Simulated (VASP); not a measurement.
# TaSi14Ni16 (a cell with a defect) in VASP: single point with PBE

Aim: the single point of TaSi14Ni16 (a cell with a defect) with PBE.

All numbers are computed with VASP 6.6.1; they aren't measurements. Logs are shortened: lines on timing, memory, paths and dates and some standing lists are left out, and cuts for length are marked.

## Step 1: The cell of the first run

The cell holds a defect, 31 atoms: a = 8.324 Å, b = 8.324 Å, c = 8.324 Å, α = 103.76°, β = 131.83°, γ = 95.47°.

## Step 2: Single point, PBE

INCAR reads:

```
SYSTEM = TaSi14Ni16
PREC = Accurate
ENCUT = 520
EDIFF = 1E-6
ISMEAR = 1
SIGMA = 0.1
LREAL = Auto
LASPH = .TRUE.
NELM = 120
ALGO = Normal
ISIF = 2
LWAVE = .FALSE.
LCHARG = .FALSE.
GGA = PE
NBANDS = 134
GGA_COMPAT = .FALSE.
```

KPOINTS reads:

```
regular mesh
0
G
  3 2 3
  0 0 0
```

POSCAR reads:

```
TaSi14Ni16
1.0
   -5.1384092200      3.3970616600      5.5985036000
    5.1384092200     -3.3970616600      5.5985036000
    5.1384092200      3.3970616600     -5.5985036000
Si Ta Ni
14 1 16
Direct
    0.1648490088      0.2045808554      0.7865666863
    0.1619246606      0.7158021449      0.2700551412
    0.6713956892      0.2030157799      0.2926728059
    0.3326129006      0.3000872572      0.2222610183
    0.8297951582      0.3050368531      0.7192723964
    0.8340384610      0.8036602837      0.1974069139
    0.3299877932      0.1166402835      0.5312824833
    0.3331215458      0.6179683863      0.0465927018
    0.8260005078      0.1145418868      0.0306012096
    0.8262522499      0.6214517991      0.5375740635
    0.1679467965      0.3839737145      0.4708592074
    0.1708055822      0.8851609995      0.9585841311
    0.6628999454      0.3654632009      0.9600488203
    0.6704912592      0.8833264317      0.4684846387
    0.3527353709      0.7486965893      0.6960997210
    0.4617362415      0.0874467578      0.8754105291
    0.4680968283      0.6048511411      0.3906213562
    0.9716841407      0.1029629547      0.3824230161
    0.9733009541      0.6049234638      0.8823272143
    0.0337262483      0.4077187736      0.1308800703
    0.0286202310      0.8993156956      0.6106404263
    0.5245421163      0.4081256156      0.6262194160
    0.5363548378      0.9014334833      0.1253603002
    0.0343244814      0.4193861404      0.6344674940
    0.0292428630      0.9222092139      0.1218411073
    0.5280483452      0.4007022113      0.1376343375
    0.5329400524      0.9247345045      0.6269724028
    0.4739114966      0.0952290876      0.3725744875
    0.5005687536      0.5745482243      0.9206090841
    0.9685881322      0.0945830773      0.8699806577
    0.9388484730      0.5908334955      0.3445002711
```

Potentials or basis: VASP PAW PBE potentials, release 64 (Si, Ta_pv, Ni).

Command:

```
$ cat potpaw_PBE.64/Si/POTCAR potpaw_PBE.64/Ta_pv/POTCAR potpaw_PBE.64/Ni/POTCAR > POTCAR
$ mpirun -np 1 vasp_std > vasp.out
```

OUTCAR:

```text
SYSTEM = TaSi14Ni16
   PREC = Accurate
   ENCUT = 520
   EDIFF = 1E-6
   ISMEAR = 1
   LREAL = Auto
   LASPH = .TRUE.
   NELM = 120
   ISIF = 2
   GGA = PE

 ion  position               nearest neighbor table
   1  0.165  0.205  0.787-  26 2.31  21 2.31  30 2.35  24 2.36  18 2.41  16 2.44   5 2.72   4 2.72

   2  0.162  0.716  0.270-  25 2.29  19 2.30  20 2.34  27 2.38  17 2.42  31 2.53   6 2.60  15 2.67
                             8 3.03   7 3.07
   3  0.671  0.203  0.293-  26 2.26  23 2.28  28 2.33  24 2.35  18 2.39  16 2.46   5 2.68   4 2.72
[... 43 lines left out ...]
  25  0.029  0.922  0.122-   2 2.29  12 2.31   6 2.32   9 2.32   7 2.39  30 2.62  18 2.68  19 2.68
                            28 2.72
  26  0.528  0.401  0.138-   3 2.26   1 2.31   4 2.32  13 2.37  10 2.41   8 2.46  29 2.48  31 2.64
                            16 2.70  17 2.73
  27  0.533  0.925  0.627-  14 2.25   7 2.32   9 2.35   2 2.38  15 2.42  28 2.63  16 2.63  17 2.66
                            30 2.67
  28  0.474  0.095  0.373-   7 2.29   4 2.30   5 2.32   3 2.33  14 2.43  12 2.45  27 2.63  23 2.67
                            25 2.72  22 2.72
  29  0.501  0.575  0.921-   6 2.24   8 2.24  13 2.26  15 2.38  26 2.48  11 2.59  22 2.66  23 2.71
                            24 2.77  31 2.88
  30  0.969  0.095  0.870-   9 2.30   5 2.34   4 2.34   1 2.35  14 2.39  12 2.44  25 2.62  27 2.67
                            20 2.70  21 2.73
  31  0.939  0.591  0.345-   6 2.30  10 2.32  13 2.36  15 2.45   2 2.53  11 2.55  21 2.60  20 2.63
                            26 2.64  24 2.79  29 2.88

  LATTYP: Found a body centered orthorhombic cell.
 ALAT       =     6.7941233200
 B/A-ratio  =     1.5126040485
 C/A-ratio  =     1.6480429737

  Lattice vectors:

 A1 = (   5.1384092200,   3.3970616600,   5.5985036000)
 A2 = (  -5.1384092200,  -3.3970616600,   5.5985036000)
 A3 = (   5.1384092200,  -3.3970616600,  -5.5985036000)

Analysis of symmetry for initial positions (statically):
=====================================================================
 Subroutine PRICEL returns:
 Original cell was already a primitive cell.

 Routine SETGRP: Setting up the symmetry group for a
 body centered orthorhombic supercell.

 Subroutine GETGRP returns: Found  1 space group operations
 (whereof  1 operations were pure point group operations)
 out of a pool of  8 trial point group operations.

The static configuration has the point symmetry C_1 .

Analysis of symmetry for dynamics (positions and initial velocities):
=====================================================================
 Subroutine PRICEL returns:
[... 181 lines left out ...]
   ISYM   =      2    0-nonsym 1-usesym 2-fastsym
   POTIM  = 0.5000    time-step for ionic-motion
   TEBEG  =    0.0;   TEEND  =   0.0 temperature during run
   PSTRESS=    0.0 pullay stress
   NELECT =     227.0000    total number of electrons
   NUPDOWN=      -1.0000    fix difference up-down
   EMIN   =  10.00;   EMAX   =-10.00  energy-range for DOS
   EFERMI =   0.00;   METHOD = LEGACY
   ISMEAR =     1;   SIGMA  =   0.10  broadening in eV -4-tet -1-fermi 0-gaus
   EFERMI_NEDOS =   21; number of points for ismear=-14 and -15
   IALGO  =     38    algorithm
   IMIX   =      4    mixing-type and parameters
     AMIX     =   0.40;   BMIX     =  1.00
     AMIX_MAG =   1.60;   BMIX_MAG =  1.00
  volume/ion in A,a.u.               =      12.61        85.09
  Fermi-wavevector in a.u.,A,eV,Ry     =   1.365826  2.581037 25.381411  1.865481
  Thomas-Fermi vector in A             =   2.492020
   LORBIT       =      0    0 simple, 1 ext, 2 COOP (PROOUT), +10 PAW based schemes
   GGA     = PE    functional components
   LHFCALC =     F    Hartree Fock is set to
   AEXX    =    0.0000 exact exchange contribution
   IVDW    =     0    specifies the selected vdW correction
   LEPSILON=     F    determine dielectric tensor
   LRPA    =     F    only Hartree local field effects (RPA)
 non-spin polarized calculation
 Methfessel and Paxton  Order N= 1 SIGMA  =   0.10
  energy-cutoff  :      520.00
  volume of cell :      390.90
 maximum number of plane-waves:     10544
 NGX is ok and might be reduce to    64
   NGX = 31   NGY = 31   NGZ = 31

 number of electron     227.0000007 magnetization

 Free energy of the ion-electron system (eV)
  ---------------------------------------------------
  ext. energy  EPLUGINS =         0.00000000
  ---------------------------------------------------
  free energy    TOTEN  =      -188.27248173 eV

  energy without entropy =     -188.26908209  energy(sigma->0) =     -188.27134852

 E-fermi :   9.6357     XC(G=0): -12.1000

 val. band max:        9.6168720535   @ k =   0.3333   0.0000   0.3333
 cond. band min:       9.6484045144   @ k =   0.3333   0.0000   0.0000
 fundamental gap:      0.0315324609
 Fermi energy:         9.6356781366

 k-point     1 :       0.0000    0.0000    0.0000
  band No.  band energies     occupation
      1     -25.5340      2.00000
      2     -25.5258      2.00000
      3     -25.4732      2.00000
      4      -2.9336      2.00000
      5      -1.2930      2.00000
      6      -0.7713      2.00000
[... 1269 lines left out ...]
    124      11.5207     -0.00000
    125      11.6443      0.00000
 [bands above 125 left out]

------------------------ aborting loop because EDIFF is reached ----------------------------------------

  FORCE on cell =-STRESS in cart. coord.  units (eV):
  Direction    XX          YY          ZZ          XY          YZ          ZX
  --------------------------------------------------------------------------------------
  -------------------------------------------------------------------------------------
  Total       -2.4039231     -3.7510547      3.7001851     -0.4645748     -4.0262186      0.6444227
  in kB       -9.8529683    -15.3744614     15.1659619     -1.9041544    -16.5022765      2.6412976
  external PRESSURE =      -3.3538226 kB  Pullay stress =       0.0000000 kB

 VOLUME and BASIS-vectors are now :
 -----------------------------------------------------------------------------
  energy-cutoff  :      520.00
  volume of cell :      390.90
      direct lattice vectors                 reciprocal lattice vectors
    -5.138409220  3.397061660  5.598503600     0.000000000  0.147186024  0.089309579
     5.138409220 -3.397061660  5.598503600     0.097306380  0.000000000  0.089309579
     5.138409220  3.397061660 -5.598503600     0.097306380  0.147186024  0.000000000

 POSITION                                       TOTAL-FORCE (eV/Angst)
 -----------------------------------------------------------------------------------
      4.24586      2.53704     -2.33534         0.002033     -0.006197      0.010281
      4.23370     -0.96416      3.40205         0.010653      0.010068     -0.001342
     -0.90286      2.58534      3.25687        -0.001041      0.004468      0.002194
      0.97494      0.86553      2.29785        -0.003652     -0.002462     -0.006570
      0.99949      4.22605      2.32651        -0.002332      0.004002     -0.003350
      0.85826      0.77380      8.06348         0.000594      0.007045     -0.006965
[... 23 lines left out ...]
     -0.02068      5.92443      1.08158        -0.008486     -0.001885     -0.002159
     -0.01806      2.35252      6.63524        -0.007254     -0.002146     -0.010927
 -----------------------------------------------------------------------------------
    total drift:                               -0.000436     -0.002073     -0.001232

  FREE ENERGIE OF THE ION-ELECTRON SYSTEM (eV)
  ---------------------------------------------------
  free  energy   TOTEN  =      -188.2724817339 eV

  energy  without entropy=     -188.2690820928  energy(sigma->0) =     -188.27134852
```

OSZICAR:

```text
N       E                     dE             d eps       ncg     rms          rms(c)
DAV:   1     0.192161931590E+04    0.19216E+04   -0.95326E+04  2680   0.199E+03
DAV:   2     0.508317529441E+02   -0.18708E+04   -0.18131E+04  2680   0.477E+02
DAV:   3    -0.194535599957E+03   -0.24537E+03   -0.22719E+03  2710   0.191E+02
[... 15 lines left out ...]
DAV:  19    -0.188272478561E+03    0.15700E-03   -0.74688E-04  3296   0.298E-01    0.374E-02
DAV:  20    -0.188272493205E+03   -0.14644E-04   -0.19808E-04  3944   0.141E-01    0.406E-02
DAV:  21    -0.188272483157E+03    0.10048E-04   -0.85991E-05  3232   0.127E-01    0.136E-02
DAV:  22    -0.188272482362E+03    0.79579E-06   -0.15267E-05  3800   0.387E-02    0.107E-02
DAV:  23    -0.188272481734E+03    0.62766E-06   -0.64142E-06  2696   0.385E-02
   1 F= -.18827248E+03 E0= -.18827135E+03  d E =-.339964E-02
```

Wall time 66 min (1 thread of Intel Xeon 8259CL, shared host); peak memory 0.78 GiB.

Results:

```yaml
Free_energy: -188.2725 eV
Pressure: -0.3 GPa
Largest_force: 0.023 eV/Å
Band_gap_on_the_k_mesh: zero (an odd number of electrons rules out a gap without spin polarisation)
```

Forces on the atoms (eV/Å):
```
Si   0.002 -0.006  0.010
Si   0.011  0.010 -0.001
Si  -0.001  0.004  0.002
Si  -0.004 -0.002 -0.007
Si  -0.002  0.004 -0.003
Si   0.001  0.007 -0.007
Si   0.005  0.002 -0.006
Si   0.001 -0.003  0.001
Si   0.005 -0.005  0.002
Si  -0.005  0.002 -0.002
Si   0.012 -0.002  0.007
Si  -0.008  0.005  0.012
Si  -0.001  0.005 -0.004
Si   0.005 -0.002  0.005
Ta   0.002 -0.018 -0.007
Ni   0.006 -0.003 -0.017
Ni   0.013  0.004 -0.008
Ni   0.008 -0.002 -0.001
Ni   0.011 -0.003 -0.003
Ni  -0.008 -0.001  0.004
Ni  -0.020 -0.001  0.010
Ni  -0.005  0.004  0.015
Ni  -0.010  0.001  0.003
Ni   0.017 -0.002 -0.005
Ni   0.001 -0.007  0.009
Ni   0.007 -0.006  0.018
Ni   0.002  0.008  0.009
Ni  -0.011  0.001 -0.010
Ni  -0.018  0.008 -0.010
Ni  -0.008 -0.002 -0.002
Ni  -0.007 -0.002 -0.011
```

Levels at points of the mesh, in eV from the Fermi level:
```csv
k point,band 111,band 112,band 113,band 114,band 115,band 116
"(0.00, 0.00, 0.00)",-0.60,-0.35,-0.32,0.21,0.29,0.48
"(0.00, 0.50, 0.00)",-0.70,-0.40,-0.03,0.21,0.32,0.46
```

Caveat: the k points lie up to 0.41 Å⁻¹ apart, too coarse for converged energies and pressures of a metal; spin-orbit coupling is left out, which moves the levels of the heavy elements; an odd number of electrons without spin polarisation forces a metal; a magnetic or distorted state may lie lower. Spin polarisation is off, so any magnetic state and its effect on volume and gap are missing.

The gap in the log of VASP goes by the Fermi energy; the results here count the filled bands.